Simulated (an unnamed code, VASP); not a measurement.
**One calculation of Lu3AlN4, two programs**

File INCAR:

```
SYSTEM = Lu3AlN4
ALGO     = Normal         ! electronic algorithm
EDIFF    = 1E-6           ! SCF threshold, eV
EDIFFG   = -0.08          ! ionic threshold
ENCUT    = 600            ! plane-wave cutoff, eV
GGA      = PE             ! functional
IBRION   = 2              ! ionic algorithm
ISIF     = 3              ! what is computed and relaxed
ISMEAR   = 0              ! smearing method
LASPH    = .True.         ! aspherical terms in the spheres
LCHARG   = .False.        ! write CHGCAR
LREAL    = .False.        ! projectors in reciprocal space
LWAVE    = .False.        ! write WAVECAR
NELM     = 60             ! most SCF steps
NSW      = 36             ! ionic steps
PREC     = Accurate       ! precision mode
SIGMA    = 0.15           ! smearing width, eV
```

File KPOINTS:

```
k-points
0
Gamma
  3 3 2
  0 0 0
```

The input POSCAR:

```
Lu3AlN4
1.0
    5.0816511400      0.0000000000      0.0000000000
    0.0000000000      4.0875181800      0.0000000000
   -0.0467082700      0.0000000000      6.5276772700
Lu Al N
3 1 4
Direct
    0.3389293300      0.0000000000      0.0458693700
    0.8700630100      0.5000000000      0.4652687300
    0.6552969800      0.5000000000      0.9521861100
    0.1345566200      0.0000000000      0.5363747500
    0.6418338400      0.0000000000      0.6846008300
    0.8549444100      0.0000000000      0.1821462500
    0.3642947700      0.5000000000      0.3113178300
    0.1400820300      0.5000000000      0.8222371300
```

Input for the unnamed code:

```yaml
crystal:
  lattice:
    - [5.08165114, 0.0, 0.0]
    - [0.0, 4.08751818, 0.0]
    - [-0.04670827, 0.0, 6.52767727]
  atoms:
    - { symbol: Lu, position: [0.33892933, 0.0, 0.04586937] }
    - { symbol: Lu, position: [0.87006301, 0.5, 0.46526873] }
    - { symbol: Lu, position: [0.65529698, 0.5, 0.95218611] }
    - { symbol: Al, position: [0.13455662, 0.0, 0.53637475] }
    - { symbol: "N", position: [0.64183384, 0.0, 0.68460083] }
    - { symbol: "N", position: [0.85494441, 0.0, 0.18214625] }
    - { symbol: "N", position: [0.36429477, 0.5, 0.31131783] }
    - { symbol: "N", position: [0.14008203, 0.5, 0.82223713] }
basis:
  ecutwfc: 420
kpoints:
  mp_grid: { grid: [3, 3, 2] }
hamiltonian:
  xc: pbe
scf:
  occupations: { method: gaussian, width: 0.15 }
  lower_state_search: "off"
output:
  forces: true
  stress: true
  eigenvalues: true
relax:
  adjacent_minimum: "off"
  f_tol: 0.08
  max_steps: 16
  cell: { stress_tol: 0.8 }
```

Alike in both runs: task relaxation of cell and atoms; functional PBE; k mesh 3 × 3 × 2; occupations gaussian, width 0.15 eV; no spin polarisation.

```csv
,VASP,unnamed code
version,VASP 6.6.1,unnamed code
potentials or method,"VASP PAW PBE potentials, release 64 (Lu, Al, N)","scalar-relativistic, plane waves, PAW"
plane-wave cutoff (eV),600,420
valence electrons in the cell,98,98
```

|  | VASP | unnamed code | unnamed code less VASP |
| --- | --- | --- | --- |
| gap on the k mesh at the Fermi level, each at its own relaxed structure (eV) | 0.40 | 0.74 | +0.339 |
| relaxed volume (Å³/atom) | 12.67 | 12.64 | -0.029 |
| relaxed length of the cell vector where the two differ most in proportion (Å) | 6.493 | 6.479 | -0.0137 |

One of these differences is far larger than is usual between the two programs; its cause wasn't traced.

The k mesh is coarse, so the values compare programs but aren't converged. Neither program's run includes spin-orbit coupling. Noted on VASP's run: the volume moved by over 15 %.

Time and hardware:

|  | unnamed code | VASP |
| --- | --- | --- |
| wall time | 196 s | not given |
| run on | 1 thread | 1 core |
| processor | AMD EPYC 7R43 (Zen 3) | Intel Xeon 6975P-C (Granite Rapids) |
| launch command | `dft run input.yaml --threads 1 --pin off --max-ram 2560MiB --backend cpu --events-out ev --progress --plain --runs-dir out` | `mpirun -np 1 vasp_std > vasp.out` |

Each time is that of a single run on a shared host, so it is rough. The unnamed code's time covers its whole relaxation, of 13 steps. The unnamed code was a development build. These times show the scale of the cost.
